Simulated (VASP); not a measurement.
# GaN: single point with r2SCAN

The system is GaN.

```
Ga N
1.0
    -2.24894   -2.24894    0.00000
     2.24894   -2.24894    0.00000
     0.00000    0.00000   14.99575
Ga N
4 4
Direct
  0.50000 0.50000 0.11248
  0.00000 0.00000 0.26245
  0.50000 0.50000 0.41242
  0.00000 0.00000 0.56239
  0.50000 0.00000 0.18746
  0.00000 0.50000 0.33744
  0.50000 0.00000 0.48741
  0.00000 0.50000 0.03749
```

This cell differs from its parent crystal: the distance across one plane changed.

```yaml
Program: VASP 6.6.1
Task: single point
Functional: r2SCAN
Potentials_or_basis: VASP PAW PBE potentials, release 64 (Ga_d, N)
Cutoff: 520 eV
k_mesh: 8 × 8 × 3
Occupations: gaussian, width 0.05 eV
Spin: no spin polarisation
```

The pressure is -0.3 GPa and the largest force is 1.827 eV/Å. The band gap on the k mesh is 0.03 eV (least direct gap 0.10 eV).

Forces in eV/Å, atoms in the order of the input:
```
Ga   0.000  0.000 -1.827
Ga   0.000  0.000 -0.692
Ga   0.000  0.000 -0.658
Ga   0.000  0.000  0.761
N    0.000  0.000  0.893
N    0.000  0.000  0.537
N    0.000  0.000 -0.259
N    0.000  0.000  1.244
```

Stress tensor (GPa, compression positive):
```
-0.64  0.93  0.00
 0.93 -0.64  0.00
 0.00  0.00  0.29
```

Levels at points of the mesh, in eV from the valence-band top:
```csv
k point,band 33,band 34,band 35,band 36,band 37,band 38,band 39,band 40
"(0.00, 0.00, 0.00)",-1.31,-1.17,-0.08,0.00,1.01,2.42,3.19,4.05
"(0.50, 0.00, 0.00)",-1.76,-1.30,-0.76,-0.39,1.28,3.67,5.34,5.83
"(0.00, 0.50, 0.00)",-1.39,-0.63,-0.15,-0.04,0.70,0.71,5.27,5.54
"(0.50, 0.50, 0.00)",-3.44,-2.63,-0.72,-0.52,0.21,1.51,3.94,4.86
```

Run time: 10 min on 1 thread of Intel(R) Xeon(R) 6975P-C (Granite Rapids), with other jobs on the host, peak memory 0.42 GiB.

Caveat: the cell differs from its parent crystal (the distance across one plane changed); the PAW data sets were made with another functional, which shifts forces and pressure a little; an odd mesh through Γ misses points on the zone boundary, where band edges can lie.
